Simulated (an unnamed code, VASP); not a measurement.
One calculation of EuS, two programs

```
Eu S
1.0
     0.00000    2.88470    2.88470
     2.88470    0.00000    2.88470
     2.88470    2.88470    0.00000
Eu S
1 1
Direct
  0.00000 0.00000 0.00000
  0.50000 0.50000 0.50000
```

Change from the starting cell: volume scaled by 0.96.

Alike in both runs: task single point; functional PBE; k mesh 10 × 10 × 10; occupations fermi-dirac, width 0.08 eV; collinear spin.

```csv
,VASP,unnamed code
version,VASP 6.6.1,unnamed code
potentials or method,"VASP PAW PBE potentials, release 64 (Eu, S), cutoff 600 eV","all-electron LAPW, scalar-relativistic"
```

The unnamed code gave:

| Item | Value |
| --- | --- |
| pressure (GPa) | 2.4 |
| net moment per atom (μB) | 3.47 |
| size of the moment on the site where the two differ most (μB) | 6.85 |

Question: Which values does VASP return?

Answer: Pressure (GPa): 2.1; net moment per atom (μB): 3.46; size of the moment on the site where the two differ most (μB): 6.54.

Site moments also hang on the region over which each program counts them. The unnamed code ran all-electron here, and VASP with PAW potentials.

Spin-orbit coupling is off throughout.

Run times:

- unnamed code: 52 s of wall time on 1 thread (processor not recorded), started by `dft run input.yaml --threads 1 --pin off --max-ram 3072MiB --backend cpu --events-out ev --progress --plain --runs-dir out`.

Each time is that of a single run on a shared host, so it is rough. A time includes anything else that the run computed. The unnamed code was a development build. These times show the scale of the cost.
